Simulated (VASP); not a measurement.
A run of VASP 6.6.1 is set up as follows.

Contents of INCAR:

```
SYSTEM = RaSe
PREC = Accurate
ENCUT = 500
EDIFF = 1E-6
ISMEAR = 0
SIGMA = 0.05
LREAL = .False.
LASPH = .True.
NELM = 120
ALGO = Normal
ISIF = 2
LWAVE = .False.
LCHARG = .False.
GGA = PS
NBANDS = 15
GGA_COMPAT = .False.
```

The input KPOINTS:

```
regular mesh
0
Gamma
  4 4 4
  0 0 0
```

The input POSCAR:

```
RaSe
1.0
    0.0000000000      3.5336920566      3.5336920566
    3.5336920566      0.0000000000      3.5336920566
    3.5336920566      3.5336920566      0.0000000000
Ra Se
1 1
Direct
    0.5000000000      0.5000000000      0.5000000000
    0.0000000000      0.0000000000      0.0000000000
```

Potentials or basis: VASP PAW PBE potentials, release 64 (Ra_sv, Se).

The run is started by

```console
$ cat potpaw_PBE.64/Ra_sv/POTCAR potpaw_PBE.64/Se/POTCAR > POTCAR
$ mpirun -np 1 vasp_std > vasp.out
```

Predict the pressure.

-3.8 GPa.

What does it give for the band gap on the k mesh?

1.91 eV.

Caveat: the cell stands under tension; the PAW data sets were made with another functional, which shifts forces and pressure a little; spin-orbit coupling is left out, which moves the levels of the heavy elements. A k mesh can miss the band edges.

The PBEsol single point behind this (2 atoms in its input) needed 13 s (wall time) on one MPI rank of Intel Xeon Platinum 8259CL (Skylake/Cascade Lake). The host was shared with other jobs.
